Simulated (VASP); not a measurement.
# K in VASP: further runs

Aim: see how the results for K move with the level of theory and the settings. Levels: PBEsol, LDA, r2SCAN. Tasks: single point.

Program: VASP 6.6.1. These are calculated values, not measurements. Logs are shortened: lines on timing, memory, paths and dates and some standing lists are left out, and cuts for length are marked.

### Step 1. The cell of the first run

The typed cell holds 1 atom: a = 4.562 Å, b = 4.491 Å, c = 4.504 Å, α = 90.63°, β = 90.73°, γ = 90.20°.

### Step 2. Single point, PBEsol (the cell strained at random)

INCAR

```
SYSTEM = K
  PREC = Accurate
  ENCUT = 500
  EDIFF = 1E-6
  ISMEAR = 0
  SIGMA = 0.1
  LREAL = .False.
  LASPH = .True.
  NELM = 120
  ALGO = Normal
  ISIF = 2
  LWAVE = .False.
  LCHARG = .True.
  GGA = PS
  LELF = .True.
  LVHAR = .True.
  NBANDS = 10
  GGA_COMPAT = .False.
```

KPOINTS

```
Automatic mesh
0
Gamma
  8 8 8
  0 0 0
```

POSCAR

```
K
1.0
    4.5622122606     -0.0081036262     -0.0288368402
   -0.0081036262      4.4912193222     -0.0247419227
   -0.0288368402     -0.0247419227      4.5038920143
K
1
Direct
    0.0000000000      0.0000000000      0.0000000000
```

Potentials or basis: VASP PAW PBE potentials, release 64 (K_sv).

Launch:

```bash
cat potpaw_PBE.64/K_sv/POTCAR > POTCAR
mpirun -np 1 vasp_std > vasp.out
```

OUTCAR:

```text
SYSTEM = K
   PREC = Accurate
   ENCUT = 500
   EDIFF = 1E-6
   ISMEAR = 0
   LREAL = .False.
   LASPH = .True.
   NELM = 120
   ISIF = 2
   GGA = PS

 ion  position               nearest neighbor table
   1  0.000  0.000  0.000-

  LATTYP: Found a triclinic cell.
 ALAT       =     6.3256280717
 B/A-ratio  =     0.7120324236
 C/A-ratio  =     1.0138757487
 COS(alpha) =     0.0013471661
 COS(beta)  =     0.4999729161
 COS(gamma) =     0.7042291531

  Lattice vectors:

 A1 = (   0.0369404664,  -4.4664773995,  -4.4791500916)
 A2 = (   0.0288368402,   0.0247419227,  -4.5038920143)
 A3 = (   4.5703158868,  -4.4993229484,  -0.0040949175)

Analysis of symmetry for initial positions (statically):
=====================================================================
 Subroutine PRICEL returns:
 Original cell was already a primitive cell.

 Routine SETGRP: Setting up the symmetry group for a
 triclinic supercell.

 Subroutine GETGRP returns: Found  2 space group operations
 (whereof  2 operations were pure point group operations)
 out of a pool of  2 trial point group operations.

The static configuration has the point symmetry S_2 .

Analysis of symmetry for dynamics (positions and initial velocities):
=====================================================================
 Subroutine PRICEL returns:
 Original cell was already a primitive cell.

 Routine SETGRP: Setting up the symmetry group for a
 triclinic supercell.

 Subroutine GETGRP returns: Found  2 space group operations
 (whereof  2 operations were pure point group operations)
 out of a pool of  2 trial point group operations.

The dynamic configuration has the point symmetry S_2 .

 Subroutine INISYM returns: Found  2 space group operations
 (whereof  2 operations are pure point group operations),
 and found     1 'primitive' translations

----------------------------------------------------------------------------------------

                                     Primitive cell

  volume of cell :      92.2774

  direct lattice vectors                    reciprocal lattice vectors
     4.562212261 -0.008103626 -0.028836840     0.219201507  0.000403255  0.001405686
    -0.008103626  4.491219322 -0.024741923     0.000403255  0.222664164  0.001225777
    -0.028836840 -0.024741923  4.503892014     0.001405686  0.001225777  0.222045924

  length of vectors
     4.562310593  4.491294783  4.504052287     0.219206385  0.222667903  0.222053757

  position of ions in fractional coordinates (direct lattice)
     0.000000000  0.000000000  0.000000000

  ion indices of the primitive-cell ions
   primitive index   ion index
                 1           1

----------------------------------------------------------------------------------------

 KPOINTS: Automatic mesh

Automatic generation of k-mesh.
 Grid dimensions read from file:
 generate k-points for:    8    8    8

 Generating k-lattice:

  Cartesian coordinates                     Fractional coordinates (reciprocal lattice)
     0.027400188  0.000050407  0.000175711     0.125000000 -0.000000000  0.000000000
     0.000050407  0.027833021  0.000153222    -0.000000000  0.125000000  0.000000000
     0.000175711  0.000153222  0.027755740     0.000000000  0.000000000  0.125000000

  Length of vectors
     0.027400798  0.027833488  0.027756720

  Shift w.r.t. Gamma in fractional coordinates (k-lattice)
     0.000000000  0.000000000  0.000000000

 Subroutine IBZKPT returns following result:
 ===========================================

 Found    260 irreducible k-points:

 Following reciprocal coordinates:
            Coordinates               Weight
  0.000000  0.000000  0.000000      1.000000
  0.125000 -0.000000 -0.000000      2.000000
  0.250000 -0.000000 -0.000000      2.000000
  0.375000 -0.000000 -0.000000      2.000000
  0.500000 -0.000000 -0.000000      1.000000
 -0.000000  0.125000 -0.000000      2.000000
[... 16 lines left out ...]
  0.125000  0.375000 -0.000000      2.000000
  0.250000  0.375000 -0.000000      2.000000
 [... further k-points ...]
   k-points           NKPTS =    260   k-points in BZ     NKDIM =    260   number of bands    NBANDS=     10
   number of dos      NEDOS =    301   number of ions     NIONS =      1
   total plane-waves  NPLWV =  46656
   dimension x,y,z NGX =    36 NGY =   36 NGZ =   36
   dimension x,y,z NGXF=    72 NGYF=   72 NGZF=   72
   ions per type =               1
   NGX,Y,Z   is equivalent  to a cutoff of  13.12, 13.33, 13.29 a.u.
   NGXF,Y,Z  is equivalent  to a cutoff of  26.24, 26.65, 26.58 a.u.
 SYSTEM =  K
   PREC   = accura    normal or accurate (medium, high low for compatibility)
   ISTART =      0    job   : 0-new  1-cont  2-samecut
   ICHARG =      2    charge: 1-file 2-atom 10-const
   ISPIN  =      1    spin polarized calculation?
   LNONCOLLINEAR =      F non collinear calculations
   LSORBIT =      F    spin-orbit coupling
   LASPH  =      T    aspherical Exc in radial PAW
   ENCUT  =  500.0 eV  36.75 Ry    6.06 a.u.   8.32  8.19  8.21*2*pi/ulx,y,z
   NELM   =    120;   NELMIN=  2; NELMDL= -5     # of ELM steps
   EDIFF  = 0.1E-05   stopping-criterion for ELM
   LREAL  =      F    real-space projection
   EDIFFG = 0.1E-04   stopping-criterion for IOM
   NSW    =      0    number of steps for IOM
   IBRION =     -1    ionic relax: 0-MD 1-quasi-New 2-CG
   NFREE  =      0    steps in history (QN), initial steepest desc. (CG)
   ISIF   =      2    stress and relaxation
   ISYM   =      2    0-nonsym 1-usesym 2-fastsym
   POTIM  = 0.5000    time-step for ionic-motion
   TEBEG  =    0.0;   TEEND  =   0.0 temperature during run
   PSTRESS=    0.0 pullay stress
   NELECT =       9.0000    total number of electrons
   NUPDOWN=      -1.0000    fix difference up-down
   EMIN   =  10.00;   EMAX   =-10.00  energy-range for DOS
   EFERMI =   0.00;   METHOD = LEGACY
   ISMEAR =     0;   SIGMA  =   0.10  broadening in eV -4-tet -1-fermi 0-gaus
   EFERMI_NEDOS =   21; number of points for ismear=-14 and -15
   IALGO  =     38    algorithm
   IMIX   =      4    mixing-type and parameters
     AMIX     =   0.40;   BMIX     =  1.00
     AMIX_MAG =   1.60;   BMIX_MAG =  1.00
  volume/ion in A,a.u.               =      92.28       622.72
  Fermi-wavevector in a.u.,A,eV,Ry     =   0.753570  1.424042  7.726317  0.567868
  Thomas-Fermi vector in A             =   1.851040
   LORBIT       =      0    0 simple, 1 ext, 2 COOP (PROOUT), +10 PAW based schemes
   GGA     = PS    functional components
   LHFCALC =     F    Hartree Fock is set to
   AEXX    =    0.0000 exact exchange contribution
   IVDW    =     0    specifies the selected vdW correction
   LEPSILON=     F    determine dielectric tensor
   LRPA    =     F    only Hartree local field effects (RPA)
 non-spin polarized calculation
 Gauss-broadening in eV      SIGMA  =   0.10
  energy-cutoff  :      500.00
  volume of cell :       92.28
 maximum number of plane-waves:      2364
 NGX is ok and might be reduce to    36
   NGX = 17   NGY = 17   NGZ = 17

 number of electron       8.9999999 magnetization

 Free energy of the ion-electron system (eV)
  ---------------------------------------------------
  ext. energy  EPLUGINS =         0.00000000
  ---------------------------------------------------
  free energy    TOTEN  =        -1.00764573 eV

  energy without entropy =       -1.00593404  energy(sigma->0) =       -1.00678988

 E-fermi :  -0.5702     XC(G=0):  -5.1556

 val. band max:       -0.6213972598   @ k =  -0.0000   0.5000  -0.0000
 cond. band min:      -0.5579800751   @ k =   0.5000  -0.0000   0.1250
 fundamental gap:      0.0634171847
 Fermi energy:        -0.5701697430

 k-point     1 :       0.0000    0.0000    0.0000
  band No.  band energies     occupation
      1     -32.8553      2.00000
      2     -16.3682      2.00000
      3     -16.3659      2.00000
      4     -16.3655      2.00000
      5      -2.4389      2.00000
      6       2.2582      0.00000
      7       2.2948      0.00000
      8       5.0183      0.00000
      9       5.2138      0.00000
     10       5.2579      0.00000

 k-point     2 :       0.1250   -0.0000   -0.0000
  band No.  band energies     occupation
      1     -32.8550      2.00000
      2     -16.3751      2.00000
      3     -16.3654      2.00000
      4     -16.3649      2.00000
      5      -2.3128      2.00000
      6       2.0419      0.00000
      7       2.3577      0.00000
      8       4.6826      0.00000
      9       4.7184      0.00000
     10       4.7354      0.00000

 k-point     3 :       0.2500   -0.0000   -0.0000
  band No.  band energies     occupation
      1     -32.8544      2.00000
      2     -16.3919      2.00000
      3     -16.3640      2.00000
      4     -16.3636      2.00000
      5      -1.9426      2.00000
      6       1.3386      0.00000
      7       2.5262      0.00000
      8       4.2938      0.00000
      9       4.3168      0.00000
     10       4.6792      0.00000

 k-point     4 :       0.3750   -0.0000   -0.0000
  band No.  band energies     occupation
      1     -32.8537      2.00000
      2     -16.4085      2.00000
      3     -16.3627      2.00000
      4     -16.3622      2.00000
      5      -1.3522      2.00000
      6       0.3904      0.00000
      7       2.7257      0.00000
      8       4.0246      0.00000
      9       4.0476      0.00000
     10       5.1910      0.00000

 k-point     5 :       0.5000   -0.0000   -0.0000
  band No.  band energies     occupation
      1     -32.8534      2.00000
      2     -16.4154      2.00000
      3     -16.3621      2.00000
      4     -16.3616      2.00000
      5      -0.6986      1.93065
      6      -0.4036      0.01847
      7       2.8214      0.00000
      8       3.9318      0.00000
      9       3.9548      0.00000
     10       5.4323      0.00000

 k-point     6 :      -0.0000    0.1250   -0.0000
  band No.  band energies     occupation
      1     -32.8550      2.00000
      2     -16.3736      2.00000
      3     -16.3675      2.00000
      4     -16.3653      2.00000
      5      -2.3083      2.00000
      6       2.1021      0.00000
      7       2.3340      0.00000
      8       4.6059      0.00000
      9       4.7175      0.00000
     10       4.8187      0.00000
[... 183 lines left out ...]
 k-point    21 :      -0.1250    0.2500   -0.0000
  band No.  band energies     occupation
      1     -32.8539      2.00000
      2     -16.3926      2.00000
      3     -16.3727      2.00000
      4     -16.3631      2.00000
      5      -1.8040      2.00000
      6       1.5243      0.00000
      7       2.3705      0.00000
      8       3.7197      0.00000
      9       4.3105      0.00000
     10       5.0925      0.00000

 k-point    22 :      -0.0000    0.3750   -0.0000
  band No.  band energies     occupation
      1     -32.8533      2.00000
      2     -16.4127      2.00000
      3     -16.3642      2.00000
      4     -16.3620      2.00000
      5      -1.3141      2.00000
      6       0.4703      0.00000
      7       2.7388      0.00000
      8       3.9172      0.00000
      9       4.0094      0.00000
     10       5.3293      0.00000

 k-point    23 :       0.1250    0.3750   -0.0000
  band No.  band energies     occupation
      1     -32.8530      2.00000
      2     -16.4119      2.00000
      3     -16.3709      2.00000
      4     -16.3615      2.00000
      5      -1.1919      2.00000
      6       0.5648      0.00000
      7       2.6435      0.00000
      8       3.5536      0.00000
      9       4.0544      0.00000
     10       5.1336      0.00000

 k-point    24 :       0.2500    0.3750   -0.0000
  band No.  band energies     occupation
      1     -32.8524      2.00000
      2     -16.4101      2.00000
      3     -16.3872      2.00000
      4     -16.3601      2.00000
      5      -0.8419      1.99988
      6       0.8482      0.00000
      7       2.1095      0.00000
      8       3.1116      0.00000
      9       4.1687      0.00000
     10       4.7130      0.00000

 [... further k-points ...]

------------------------ aborting loop because EDIFF is reached ----------------------------------------

  FORCE on cell =-STRESS in cart. coord.  units (eV):
  Direction    XX          YY          ZZ          XY          YZ          ZX
  --------------------------------------------------------------------------------------
  -------------------------------------------------------------------------------------
  Total       -0.2672372     -0.2193934     -0.2295135      0.0000458     -0.0002500      0.0000063
  in kB       -4.6399361     -3.8092425     -3.9849528      0.0007958     -0.0043413      0.0001086
  external PRESSURE =      -4.1447104 kB  Pullay stress =       0.0000000 kB

 VOLUME and BASIS-vectors are now :
 -----------------------------------------------------------------------------
  energy-cutoff  :      500.00
  volume of cell :       92.28
      direct lattice vectors                 reciprocal lattice vectors
     4.562212261 -0.008103626 -0.028836840     0.219201507  0.000403255  0.001405686
    -0.008103626  4.491219322 -0.024741923     0.000403255  0.222664164  0.001225777
    -0.028836840 -0.024741923  4.503892014     0.001405686  0.001225777  0.222045924

 POSITION                                       TOTAL-FORCE (eV/Angst)
 -----------------------------------------------------------------------------------
      0.00000      0.00000      0.00000         0.000000      0.000000      0.000000
 -----------------------------------------------------------------------------------
    total drift:                                0.000000      0.000000     -0.000000

  FREE ENERGIE OF THE ION-ELECTRON SYSTEM (eV)
  ---------------------------------------------------
  free  energy   TOTEN  =        -1.0076457287 eV

  energy  without entropy=       -1.0059340354  energy(sigma->0) =       -1.00678988
```

It used 130 s of CPU time on 1 thread of Intel(R) Xeon(R) Processor (Emerald Rapids), with other jobs on the host.

Results:

| Item | Value |
| --- | --- |
| Free energy | -1.0076 eV |
| Pressure | -0.4 GPa |
| Band gap on the k mesh | zero (an odd number of electrons rules out a gap without spin polarisation) |

Levels at points of the mesh, in eV from the Fermi level:
```
           k point  band 1  band 2  band 3  band 4  band 5  band 6  band 7  band 8
(0.00, 0.00, 0.00)  -32.29  -15.80  -15.80  -15.80   -1.87    2.83    2.86    5.59
(0.50, 0.00, 0.00)  -32.28  -15.85  -15.79  -15.79   -0.13    0.17    3.39    4.50
(0.00, 0.50, 0.00)  -32.28  -15.85  -15.79  -15.79   -0.05    0.21    3.42    4.39
(0.50, 0.50, 0.00)  -32.28  -15.85  -15.84  -15.79    1.24    1.83    1.88    1.93
(0.00, 0.00, 0.50)  -32.28  -15.85  -15.79  -15.79   -0.06    0.20    3.41    4.40
(0.50, 0.00, 0.50)  -32.28  -15.84  -15.84  -15.79    1.24    1.81    1.84    1.94
(0.00, 0.50, 0.50)  -32.28  -15.84  -15.84  -15.79    1.25    1.89    1.91    2.00
(0.50, 0.50, 0.50)  -32.28  -15.84  -15.84  -15.83    2.24    2.29    2.35    3.69
```

Caveat: the cell differs from its parent crystal (the cell strained at random); the PAW data sets were made with another functional, which shifts forces and pressure a little.

### Step 3. Single point, PBEsol (strained)

INCAR

```
PREC = Accurate
ENCUT = 500
EDIFF = 1E-6
ISMEAR = 0
SIGMA = 0.1
LREAL = F
LASPH = T
NELM = 120
ALGO = Normal
ISIF = 2
LWAVE = F
LCHARG = F
GGA = PS
NBANDS = 10
GGA_COMPAT = F
```

KPOINTS

```
regular mesh
0
Gamma
  10 10 10
```

POSCAR

```
K
1.0
    4.2568176227      0.0000000000      0.0000000000
    0.0000000000      4.2568176227      0.0000000000
    0.0000000000      0.0000000000      4.2568176227
K
1
Direct
    0.0000000000      0.0000000000      0.0000000000
```

Potentials or basis: VASP PAW PBE potentials, release 64 (K_sv).

Launch:

```bash
cat potpaw_PBE.64/K_sv/POTCAR > POTCAR
mpirun -np 1 vasp_std > vasp.out
```

Run time: 18 s. Hardware: 1 thread of Intel Xeon 8481C, shared host; peak memory 0.19 GiB.

It converged, with:

* Free energy: -1.0278 eV
* Pressure: -0.1 GPa
* Band gap on the k mesh: zero (an odd number of electrons rules out a gap without spin polarisation)

Levels at points of the mesh, in eV from the Fermi level:
| k point | band 1 | band 2 | band 3 | band 4 | band 5 | band 6 | band 7 | band 8 |
| --- | --- | --- | --- | --- | --- | --- | --- | --- |
| (0.00, 0.00, 0.00) | -32.23 | -15.73 | -15.73 | -15.73 | -2.14 | 2.85 | 2.85 | 6.20 |
| (0.50, 0.00, 0.00) | -32.22 | -15.82 | -15.72 | -15.72 | -0.08 | 0.14 | 3.47 | 4.66 |
| (0.50, 0.50, 0.00) | -32.22 | -15.81 | -15.81 | -15.71 | 1.08 | 2.07 | 2.16 | 2.16 |
| (0.50, 0.50, 0.50) | -32.22 | -15.80 | -15.80 | -15.80 | 2.25 | 2.25 | 2.25 | 4.27 |

Caveat: the cell differs from its parent crystal (strained); the PAW data sets were made with another functional, which shifts forces and pressure a little.

(Continued in part 2 of 2.)

The gap in the log of VASP goes by the Fermi energy; the results here count the filled bands.